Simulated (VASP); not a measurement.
# AlCo (Pm-3m) in VASP: a series of runs

The runs below take AlCo through relaxation of cell and atoms, with r2SCAN.

Program: VASP 6.6.1. These are calculated values, not measurements. Logs are shortened: lines on timing, memory, paths and dates and some standing lists are left out, and cuts for length are marked.

## Step 1: The cell of the first run

Symmetry: Pm-3m, No. 221, cubic system. The conventional cell has a = 2.819 Å, b = 2.819 Å, c = 2.819 Å, α = 90.00°, β = 90.00°, γ = 90.00°. Within 3.2 Å of Al (site symmetry m-3m) lie 8 Co at 2.44 Å and 6 Al at 2.82 Å. Within 3.2 Å of Co (site symmetry m-3m) lie 8 Al at 2.44 Å and 6 Co at 2.82 Å.

## Step 2: Relaxation of cell and atoms, r2SCAN, collinear spin, ferromagnetic start, target pressure 10 GPa, at which the enthalpy is minimised

Input file POSCAR:

```
AlCo
1.0
    2.8194030000      0.0000000000      0.0000000000
    0.0000000000      2.8194030000      0.0000000000
    0.0000000000      0.0000000000      2.8194030000
Al Co
1 1
Direct
    0.0000000000      0.0000000000      0.0000000000
    0.5000000000      0.5000000000      0.5000000000
```

Input file INCAR.step1:

```
SYSTEM = AlCo
PREC = Accurate
ENCUT = 600
ISMEAR = 0
SIGMA = 0.1
LREAL = .False.
LASPH = .True.
NELM = 150
ISPIN = 2
MAGMOM = 0 1.8
LMAXMIX = 4
GGA = PE
ALGO = Normal
EDIFF = 1E-4
LWAVE = .True.
LCHARG = .False.
```

Input file INCAR.step2:

```
SYSTEM = AlCo
PREC = Accurate
ENCUT = 600
EDIFF = 1E-6
ISMEAR = 0
SIGMA = 0.1
LREAL = .False.
LASPH = .True.
NELM = 150
ALGO = Normal
ISIF = 3
LWAVE = .False.
LCHARG = .False.
ISPIN = 2
MAGMOM = 0 1.8
LORBIT = 11
LMAXMIX = 4
METAGGA = R2SCAN
LMIXTAU = .True.
IBRION = 2
NSW = 80
EDIFFG = -0.03
PSTRESS = 100.0
ISTART = 1
```

Input file KPOINTS:

```
Automatic mesh
0
Gamma
  12 12 12
  0 0 0
```

Potentials or basis: VASP PAW PBE potentials, release 64 (Al, Co).

Command:

```bash
$ cat potpaw_PBE.64/Al/POTCAR potpaw_PBE.64/Co/POTCAR > POTCAR
$ cp INCAR.step1 INCAR
$ mpirun -np 1 vasp_std > vasp.out
$ cp INCAR.step2 INCAR
$ mpirun -np 1 vasp_std > vasp.out
```

OUTCAR:

```text
SYSTEM = AlCo
   PREC = Accurate
   ENCUT = 600
   EDIFF = 1E-6
   ISMEAR = 0
   LREAL = .False.
   LASPH = .True.
   NELM = 150
   ISIF = 3
   ISPIN = 2
   LORBIT = 11
   METAGGA = R2SCAN
   IBRION = 2
   NSW = 80
   EDIFFG = -0.03
   PSTRESS = 100.0
   ISTART = 1

 ion  position               nearest neighbor table
   1  0.000  0.000  0.000-   2 2.44   2 2.44   2 2.44   2 2.44   2 2.44   2 2.44   2 2.44   2 2.44

   2  0.500  0.500  0.500-   1 2.44   1 2.44   1 2.44   1 2.44   1 2.44   1 2.44   1 2.44   1 2.44

  LATTYP: Found a simple cubic cell.
 ALAT       =     2.8194030000

  Lattice vectors:

 A1 = (   2.8194030000,   0.0000000000,   0.0000000000)
 A2 = (   0.0000000000,   2.8194030000,   0.0000000000)
 A3 = (   0.0000000000,   0.0000000000,   2.8194030000)

Analysis of symmetry for initial positions (statically):
=====================================================================
 Subroutine PRICEL returns:
 Original cell was already a primitive cell.

 Routine SETGRP: Setting up the symmetry group for a
 simple cubic supercell.

 Subroutine GETGRP returns: Found 48 space group operations
 (whereof 48 operations were pure point group operations)
 out of a pool of 48 trial point group operations.

The static configuration has the point symmetry O_h .

Analysis of symmetry for dynamics (positions and initial velocities):
=====================================================================
 Subroutine PRICEL returns:
 Original cell was already a primitive cell.

 Routine SETGRP: Setting up the symmetry group for a
 simple cubic supercell.

 Subroutine GETGRP returns: Found 48 space group operations
 (whereof 48 operations were pure point group operations)
 out of a pool of 48 trial point group operations.

The dynamic configuration has the point symmetry O_h .

Analysis of structural, dynamic, and magnetic symmetry:
=====================================================================
 Subroutine PRICEL returns:
 Original cell was already a primitive cell.

 Routine SETGRP: Setting up the symmetry group for a
 simple cubic supercell.

 Subroutine GETGRP returns: Found 48 space group operations
 (whereof 48 operations were pure point group operations)
 out of a pool of 48 trial point group operations.

The overall configuration has the point symmetry O_h .

 Subroutine INISYM returns: Found 48 space group operations
 (whereof 48 operations are pure point group operations),
 and found     1 'primitive' translations

----------------------------------------------------------------------------------------

                                     Primitive cell

  volume of cell :      22.4115

  direct lattice vectors                    reciprocal lattice vectors
     2.819403000  0.000000000  0.000000000     0.354685017  0.000000000  0.000000000
     0.000000000  2.819403000  0.000000000     0.000000000  0.354685017  0.000000000
     0.000000000  0.000000000  2.819403000     0.000000000  0.000000000  0.354685017

  length of vectors
     2.819403000  2.819403000  2.819403000     0.354685017  0.354685017  0.354685017

  position of ions in fractional coordinates (direct lattice)
     0.000000000  0.000000000  0.000000000
     0.500000000  0.500000000  0.500000000

  ion indices of the primitive-cell ions
   primitive index   ion index
                 1           1
                 2           2

----------------------------------------------------------------------------------------

 KPOINTS: Automatic mesh

Automatic generation of k-mesh.
 Grid dimensions read from file:
 generate k-points for:   12   12   12

 Generating k-lattice:

  Cartesian coordinates                     Fractional coordinates (reciprocal lattice)
     0.029557085  0.000000000  0.000000000     0.083333333  0.000000000  0.000000000
     0.000000000  0.029557085  0.000000000     0.000000000  0.083333333  0.000000000
     0.000000000  0.000000000  0.029557085     0.000000000  0.000000000  0.083333333

  Length of vectors
     0.029557085  0.029557085  0.029557085

  Shift w.r.t. Gamma in fractional coordinates (k-lattice)
     0.000000000  0.000000000  0.000000000

 Subroutine IBZKPT returns following result:
 ===========================================

 Found     84 irreducible k-points:

 Following reciprocal coordinates:
            Coordinates               Weight
  0.000000  0.000000  0.000000      1.000000
  0.083333  0.000000  0.000000      6.000000
  0.166667  0.000000  0.000000      6.000000
  0.250000  0.000000  0.000000      6.000000
  0.333333  0.000000  0.000000      6.000000
  0.416667  0.000000  0.000000      6.000000
[... 16 lines left out ...]
  0.333333  0.333333  0.000000     12.000000
  0.416667  0.333333  0.000000     24.000000
 [... further k-points ...]
   k-points           NKPTS =     84   k-points in BZ     NKDIM =     84   number of bands    NBANDS=     11
   number of dos      NEDOS =    301   number of ions     NIONS =      2
   total plane-waves  NPLWV =  13824
   dimension x,y,z NGX =    24 NGY =   24 NGZ =   24
   dimension x,y,z NGXF=    48 NGYF=   48 NGZF=   48
   ions per type =               1   1
   NGX,Y,Z   is equivalent  to a cutoff of  14.15, 14.15, 14.15 a.u.
   NGXF,Y,Z  is equivalent  to a cutoff of  28.30, 28.30, 28.30 a.u.
 SYSTEM =  AlCo
   PREC   = accura    normal or accurate (medium, high low for compatibility)
   ISTART =      1    job   : 0-new  1-cont  2-samecut
   ICHARG =      0    charge: 1-file 2-atom 10-const
   ISPIN  =      2    spin polarized calculation?
   LNONCOLLINEAR =      F non collinear calculations
   LSORBIT =      F    spin-orbit coupling
   LASPH  =      T    aspherical Exc in radial PAW
   ENCUT  =  600.0 eV  44.10 Ry    6.64 a.u.   5.63  5.63  5.63*2*pi/ulx,y,z
   NELM   =    150;   NELMIN=  2; NELMDL=  0     # of ELM steps
   EDIFF  = 0.1E-05   stopping-criterion for ELM
   LREAL  =      F    real-space projection
   EDIFFG = -.3E-01   stopping-criterion for IOM
   NSW    =     80    number of steps for IOM
   IBRION =      2    ionic relax: 0-MD 1-quasi-New 2-CG
   NFREE  =      1    steps in history (QN), initial steepest desc. (CG)
   ISIF   =      3    stress and relaxation
   ISYM   =      2    0-nonsym 1-usesym 2-fastsym
   POTIM  = 0.5000    time-step for ionic-motion
   TEBEG  =    0.0;   TEEND  =   0.0 temperature during run
   PSTRESS=  100.0 pullay stress
   NELECT =      12.0000    total number of electrons
   NUPDOWN=      -1.0000    fix difference up-down
   EMIN   =  10.00;   EMAX   =-10.00  energy-range for DOS
   EFERMI =   0.00;   METHOD = LEGACY
   ISMEAR =     0;   SIGMA  =   0.10  broadening in eV -4-tet -1-fermi 0-gaus
   EFERMI_NEDOS =   21; number of points for ismear=-14 and -15
   IALGO  =     38    algorithm
   IMIX   =      4    mixing-type and parameters
     AMIX     =   0.40;   BMIX     =  1.00
     AMIX_MAG =   1.60;   BMIX_MAG =  1.00
  volume/ion in A,a.u.               =      11.21        75.62
  Fermi-wavevector in a.u.,A,eV,Ry     =   1.329367  2.512139 24.044427  1.767215
  Thomas-Fermi vector in A             =   2.458534
   LORBIT       =     11    0 simple, 1 ext, 2 COOP (PROOUT), +10 PAW based schemes
   METAGGA = R2SCAN    functional components
   LHFCALC =     F    Hartree Fock is set to
   AEXX    =    0.0000 exact exchange contribution
   IVDW    =     0    specifies the selected vdW correction
   LEPSILON=     F    determine dielectric tensor
   LRPA    =     F    only Hartree local field effects (RPA)
 conjugate gradient relaxation of ions
 spin polarized calculation
 Gauss-broadening in eV      SIGMA  =   0.10
  energy-cutoff  :      600.00
  volume of cell :       22.41
 maximum number of plane-waves:       768
 NGX is ok and might be reduce to    24

--------------------------------------- Ionic step        1  -------------------------------------------

 number of electron      11.9999996 magnetization      -0.0017495

 Free energy of the ion-electron system (eV)
  ---------------------------------------------------
  ext. energy  EPLUGINS =         0.00000000
  ---------------------------------------------------
  free energy    TOTEN  =       -21.08058010 eV

  energy without entropy =      -21.07732417  energy(sigma->0) =      -21.07895213

------------------------ aborting loop because EDIFF is reached ----------------------------------------

  FORCE on cell =-STRESS in cart. coord.  units (eV):
  Direction    XX          YY          ZZ          XY          YZ          ZX
  --------------------------------------------------------------------------------------
  -------------------------------------------------------------------------------------
  Total        0.0675978      0.0675978      0.0675978      0.0000000      0.0000000      0.0000000
  in kB        4.8324983      4.8324983      4.8324983      0.0000000      0.0000000      0.0000000
  external PRESSURE =     -95.1675017 kB  Pullay stress =     100.0000000 kB
[... 61 lines left out ...]
  enthalpy is  TOTEN    =       -19.6617794351 eV   P V=        1.2683463360

--------------------------------------- Ionic step        3  -------------------------------------------

 number of electron      12.0000003 magnetization      -0.0000449

 Free energy of the ion-electron system (eV)
  ---------------------------------------------------
  ext. energy  EPLUGINS =         0.00000000
  ---------------------------------------------------
  free energy    TOTEN  =       -21.05135251 eV

  energy without entropy =      -21.04837783  energy(sigma->0) =      -21.04986517

 E-fermi :  11.5658     XC(G=0): -13.6623

 val. band max:       11.5301009539   @ k =   0.5000   0.5000   0.2500
 cond. band min:      11.5902749111   @ k =   0.5000   0.4167   0.1667
 fundamental gap:      0.0601739572
 Fermi energy:        11.5657505667

 spin component 1

 k-point     1 :       0.0000    0.0000    0.0000
  band No.  band energies     occupation
      1      -0.7108      1.00000
      2       8.1104      1.00000
      3       8.1104      1.00000
      4      10.3658      1.00000
      5      10.3658      1.00000
      6      10.3658      1.00000
      7      18.2748      0.00000
      8      18.2748      0.00000
      9      18.2748      0.00000
     10      20.8645      0.00000
     11      20.8646      0.00000
[... 309 lines left out ...]
 k-point    24 :       0.4167    0.3333    0.0000
  band No.  band energies     occupation
      1       4.4912      1.00000
      2       6.7988      1.00000
      3       8.5097      1.00000
      4       9.2271      1.00000
      5       9.5948      1.00000
      6       9.7891      1.00000
      7      11.8363      0.00007
      8      15.3645      0.00000
      9      17.4759      0.00000
     10      24.6558      0.00000
     11      26.2353      0.00000

 [... further k-points ...]

 spin component 2

 k-point     1 :       0.0000    0.0000    0.0000
  band No.  band energies     occupation
      1      -0.7108      1.00000
      2       8.1102      1.00000
      3       8.1102      1.00000
      4      10.3657      1.00000
      5      10.3657      1.00000
      6      10.3657      1.00000
      7      18.2748      0.00000
      8      18.2748      0.00000
      9      18.2748      0.00000
     10      20.8645      0.00000
     11      20.8645      0.00000
[... 351 lines left out ...]
  FREE ENERGIE OF THE ION-ELECTRON SYSTEM (eV)
  ---------------------------------------------------
  free  energy   TOTEN  =       -21.0513525145 eV

  energy  without entropy=      -21.0483778294  energy(sigma->0) =      -21.04986517

  enthalpy is  TOTEN    =       -19.7113206386 eV   P V=        1.3400318759

 reached required accuracy - stopping structural energy minimisation

 total charge

# of ion       s       p       d       tot
------------------------------------------
    1        0.403   0.477   0.000   0.880
    2        0.485   0.616   7.545   8.645
--------------------------------------------------
tot          0.888   1.092   7.545   9.525

 magnetization (x)

# of ion       s       p       d       tot
------------------------------------------
    1        0.000   0.000   0.000   0.000
    2        0.000   0.000  -0.000  -0.000
--------------------------------------------------
tot          0.000   0.000  -0.000  -0.000
```

It took 3.6 min on 1 thread of Intel Xeon Platinum 8488C (Sapphire Rapids), shared host; peak memory 0.19 GiB.

What came out:

```yaml
Free_energy: -21.0514 eV
Relaxed_volume: 10.73 Å³/atom
Relaxed_cell: a = 2.779 Å, b = 2.779 Å, c = 2.779 Å, α = 90.00°, β = 90.00°, γ = 90.00°
Space_group_after_relaxing_to_0.1_Å: Pm-3m (No. 221)
Energy_change_on_relaxing_the_run_minimises_the_enthalpy: +14.6 meV/atom
Ionic_steps: 3
Pressure_after_relaxing: 9.8 GPa
Band_gap_on_the_k_mesh: zero (filled and empty bands overlap)
Net_moment: 0.00 μB per cell
Valence_electrons_inside_the_program's_atomic_spheres: Al 0.88; Co 8.64
```

The path:
| step | energy change (eV) | largest force (eV/Å) | pressure (GPa) | volume (Å³) |
| --- | --- | --- | --- | --- |
| 1 | 0.0000 | 0.0000 | 0.48 | 22.41 |
| 2 | 0.1505 | 0.0000 | 24.58 | 20.32 |
| 3 | 0.0292 | 0.0000 | 9.83 | 21.47 |

Final structure:
```yaml
crystal:
  lattice:
    - [2.77934, 0.00000, 0.00000]
    - [0.00000, 2.77934, 0.00000]
    - [0.00000, 0.00000, 2.77934]
  atoms:
    - { symbol: Al, position: [0.00000, 0.00000, 0.00000] }
    - { symbol: Co, position: [0.50000, 0.50000, 0.50000] }
```

Caveat: the cell is relaxed towards a set pressure, so the run minimises the enthalpy, not the energy; the moments typed at the start vanished in this run; the PAW data sets were made with another functional, which shifts forces and pressure a little.

## Step 3: Relaxation of cell and atoms, r2SCAN, collinear spin, ferromagnetic start, target pressure 20 GPa, at which the enthalpy is minimised

POSCAR is that of step 2.

Input file INCAR.step1:

```
ALGO = Normal
EDIFF = 1E-4
ENCUT = 600
GGA = PE
ISMEAR = 0
ISPIN = 2
LASPH = T
LCHARG = F
LMAXMIX = 4
LREAL = F
LWAVE = T
MAGMOM = 0 1.8
NELM = 150
PREC = Accurate
SIGMA = 0.1
```

Input file INCAR.step2:

```
ALGO = Normal
EDIFF = 1E-7
EDIFFG = -0.03
ENCUT = 600
IBRION = 2
ISIF = 3
ISMEAR = 0
ISPIN = 2
ISTART = 1
LASPH = T
LCHARG = F
LMAXMIX = 4
LMIXTAU = T
LORBIT = 11
LREAL = F
LWAVE = F
MAGMOM = 0 1.8
METAGGA = R2SCAN
NELM = 150
NSW = 80
PREC = Accurate
PSTRESS = 200.0
SIGMA = 0.1
```

Input file KPOINTS:

```
k-points
0
Gamma
  12 12 12
```

Potentials or basis: VASP PAW PBE potentials, release 64 (Al, Co).

Command:

```bash
$ cat potpaw_PBE.64/Al/POTCAR potpaw_PBE.64/Co/POTCAR > POTCAR
$ cp INCAR.step1 INCAR
$ mpirun -np 1 vasp_std > vasp.out
$ cp INCAR.step2 INCAR
$ mpirun -np 1 vasp_std > vasp.out
```

Run time: 6 min. Hardware: 1 thread of Intel Xeon Platinum 8488C (Sapphire Rapids), shared host; peak memory 0.2 GiB.

The run converged. Its results:

```yaml
Free_energy: -20.9762 eV
Relaxed_volume: 10.33 Å³/atom
Relaxed_cell: a = 2.744 Å, b = 2.744 Å, c = 2.744 Å, α = 90.00°, β = 90.00°, γ = 90.00°
Space_group_after_relaxing_to_0.1_Å: Pm-3m (No. 221)
Energy_change_on_relaxing_the_run_minimises_the_enthalpy: +52.2 meV/atom
Ionic_steps: 4
Pressure_after_relaxing: 19.9 GPa
Band_gap_on_the_k_mesh: zero (filled and empty bands overlap)
Net_moment: 0.00 μB per cell
Valence_electrons_inside_the_program's_atomic_spheres: Al 0.91; Co 8.73
```

Step by step:
```
step  energy change (eV)  largest force (eV/Å)  pressure (GPa)  volume (Å³)
   1              0.0000                0.0000            0.38        22.41
   2              0.7027                0.0000           64.19        18.25
   3              0.0982                0.0000           19.20        20.70
   4              0.1044                0.0000           19.92        20.65
```

Final structure:
```yaml
crystal:
  lattice:
    - [2.74363, 0.00000, 0.00000]
    - [0.00000, 2.74363, 0.00000]
    - [0.00000, 0.00000, 2.74363]
  atoms:
    - { symbol: Al, position: [0.00000, 0.00000, 0.00000] }
    - { symbol: Co, position: [0.50000, 0.50000, 0.50000] }
```

Levels at points of the mesh, in eV from the Fermi level:
Spin up:
```tsv
k point	band 3	band 4	band 5	band 6	band 7	band 8	band 9	band 10
(0.00, 0.00, 0.00)	-3.67	-1.26	-1.26	-1.26	6.93	6.93	6.93	9.47
(0.50, 0.00, 0.00)	-2.90	-2.29	-2.29	-1.12	0.29	8.83	11.77	11.77
(0.50, 0.50, 0.00)	-3.22	-3.22	-2.08	-2.08	-0.23	2.89	4.27	15.15
(0.50, 0.50, 0.50)	-4.89	-0.19	-0.19	2.33	2.33	2.33	6.01	6.06
```
Spin down:
```
           k point  band 4  band 5  band 6  band 7  band 8  band 9
(0.00, 0.00, 0.00)   -1.26   -1.26   -1.26    6.93    6.93    6.93
(0.50, 0.00, 0.00)   -2.29   -2.29   -1.12    0.29    8.83   11.77
(0.50, 0.50, 0.00)   -3.22   -2.08   -2.08   -0.24    2.89    4.27
(0.50, 0.50, 0.50)   -0.19   -0.19    2.33    2.33    2.33    6.01
```

Caveat: the cell is relaxed towards a set pressure, so the run minimises the enthalpy, not the energy; the moments typed at the start vanished in this run; the PAW data sets were made with another functional, which shifts forces and pressure a little.

The gap in the log of VASP goes by the Fermi energy; the results here count the filled bands.